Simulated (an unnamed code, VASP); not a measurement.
**Two plane-wave programs on TiSi2**

```
CELL_PARAMETERS angstrom
-1.47287 1.71213 4.21208
1.47287 -1.71213 4.21208
1.47287 1.71213 -4.21208
ATOMIC_POSITIONS crystal
Ti 0.00000 0.00000 0.00000
Si 0.67008 0.67008 0.00000
Si 0.32992 0.32992 0.00000
```

Alike in both runs: task relaxation of cell and atoms; functional BLYP; k mesh 12 × 12 × 12; occupations fermi-dirac, width 0.05 eV; no spin polarisation.

|  | VASP | unnamed code |
| --- | --- | --- |
| version | VASP 6.6.1 | unnamed code |
| potentials or method | VASP PAW PBE potentials, release 64 (Ti_sv, Si) | unnamed-code PAW |
| plane-wave cutoff (eV) | 600 | 420 |
| valence electrons in the cell | 20 | 20 |

VASP gave:

```
gap on the k mesh at the Fermi level, each at its own relaxed structure (eV)  : none
relaxed volume (Å³/atom)                                                      : 15.07
relaxed length of the cell vector where the two differ most in proportion (Å) : 4.858
```

Q: What did the unnamed code give for the same quantities?

A: gap on the k mesh at the Fermi level, each at its own relaxed structure (eV): none; relaxed volume (Å³/atom): 15.02; relaxed length of the cell vector where the two differ most in proportion (Å): 4.853.

VASP's potentials were made for PBE, not for BLYP. A gap of «none» marks a metal or a gap that the smearing closes.

Noted on the unnamed code's run: the plane-wave basis is chosen anew once the cell has moved, so the energies of steps on either side of that aren't comparable.

Run times:

|  | VASP | unnamed code |
| --- | --- | --- |
| wall time | not given | 43 s |
| run on | 1 core | 2 threads |
| processor | Intel Xeon 8259CL | Intel Xeon Platinum 8259CL (Skylake/Cascade Lake) |
| launch command | `mpirun -np 1 vasp_std > vasp.out` | `dft run input.yaml --threads 2 --pin off --max-ram 5632MiB --backend cpu --events-out ev --progress --plain --runs-dir out` |

Each run was timed once on a shared host, so it is rough. The unnamed code's time covers its whole relaxation, of 8 steps. The unnamed code was a development build. These times show the scale of the cost.
